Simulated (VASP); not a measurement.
Wanted: the native input for a VASP 6.6.1 run.

* Task: single point
* Functional: PBEsol
* Potentials or basis: VASP PAW PBE potentials, release 64 (Ti_sv, C)
* Cutoff: 520 eV
* k mesh: 18 × 18 × 18
* Occupations: gaussian, width 0.1 eV
* Spin: no spin polarisation
* Dipole correction: no
* Further INCAR settings: ALGO = Normal; EDIFF = 1e-07; NBANDS = 21

The structure of Ti2C lies in POSCAR:

```
Ti2C
1.0
    1.5136234983      0.8738909342      4.7080689698
   -1.5136234983      0.8738909342      4.7080689698
    0.0000000000     -1.7477818683      4.7080689698
Ti C
2 1
Direct
    0.2470045570      0.2470045570      0.2470045570
    0.7529954430      0.7529954430      0.7529954430
    0.5000000000      0.5000000000      0.5000000000
```

One way to write it, as run:

INCAR

```
ALGO = Normal
EDIFF = 1E-7
ENCUT = 520
GGA = PS
ISIF = 2
ISMEAR = 0
LASPH = True
LCHARG = False
LREAL = False
LWAVE = False
NBANDS = 21
NELM = 80
PREC = Accurate
SIGMA = 0.1
```

KPOINTS

```
k-points
0
Gamma
  18 18 18
```

Potentials or basis: VASP PAW PBE potentials, release 64 (Ti_sv, C).

Launch:

```console
$ cat potpaw_PBE.64/Ti_sv/POTCAR potpaw_PBE.64/C/POTCAR > POTCAR
$ mpirun -np 1 vasp_std > vasp.out
```

It gave:

```json
{
  "Pressure": "4.8 GPa",
  "Largest force": "0.027 eV/Å",
  "Band gap on the k mesh": "zero (bands 14 and 15 overlap by 1.10 eV)"
}
```

Caveat: the cell stands under pressure; the PAW data sets were made with another functional, which shifts forces and pressure a little.

It took 27 min on 1 thread of Intel Xeon 8259CL, with other jobs on the host, peak memory 0.53 GiB.
